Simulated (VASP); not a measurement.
CuI3:

```xyz
8
Lattice="6.4288 0.0000 0.0000 0.0000 6.4288 0.0000 0.0000 0.0000 6.4288" Properties=species:S:1:pos:R:3 pbc="T T T"
Cu    0.0000    0.0000    0.0000
Cu    3.2144    3.2144    3.2144
I     1.6072    0.0000    3.2144
I     3.2144    4.8216    0.0000
I     4.8216    0.0000    3.2144
I     3.2144    1.6072    0.0000
I     0.0000    3.2144    4.8216
I     0.0000    3.2144    1.6072
```

The cell was generated, and may not be a known phase.

```yaml
Program: VASP 6.6.1
Task: relaxation of cell and atoms
Functional: PBE
Potentials_or_basis: VASP PAW PBE potentials, release 64 (Cu, I)
Cutoff: 600 eV
k_mesh: 2 × 2 × 2
Occupations: gaussian, width 0.15 eV
Spin: collinear spin
Starting_moments: "[1.0, 1.0, 0.0, 0.0, 0.0, 0.0, 0.0, 0.0] μB"
```

At the start: pressure -1.8 GPa; volume 33.21 Å³/atom.

How do energy, volume and symmetry change on relaxing?

Over 3 steps the energy falls by 13.5 meV/atom and the volume is 30.90 Å³/atom (-7.0 %); space group Pm-3n (No. 223, to 0.1 Å) before and after; moment 0.00 μB per cell.

The path:
| step | energy change (eV) | largest force (eV/Å) | pressure (GPa) | volume (Å³) |
| --- | --- | --- | --- | --- |
| 1 | 0.0000 | 0.0000 | -1.77 | 265.70 |
| 2 | -0.1010 | 0.0000 | -0.52 | 251.84 |
| 3 | -0.1080 | 0.0000 | 0.03 | 247.20 |

Final structure:
```
CELL_PARAMETERS angstrom
6.27603 0.00000 0.00000
0.00000 6.27603 0.00000
0.00000 0.00000 6.27603
ATOMIC_POSITIONS crystal
Cu 0.00000 0.00000 0.00000
Cu 0.50000 0.50000 0.50000
I 0.25000 0.00000 0.50000
I 0.50000 0.75000 0.00000
I 0.75000 0.00000 0.50000
I 0.50000 0.25000 0.00000
I 0.00000 0.50000 0.75000
I 0.00000 0.50000 0.25000
```

Caveat: the k points lie up to 0.50 Å⁻¹ apart in the final cell, too coarse for converged energies and pressures of a metal.

Cost: the PBE cell relaxation behind this (8 atoms in its input) took 6.2 min of wall time on one MPI rank of AMD EPYC 9R14 (Zen 4). Command: `mpirun -np 1 vasp_std > vasp.out`. The host was shared with other jobs.
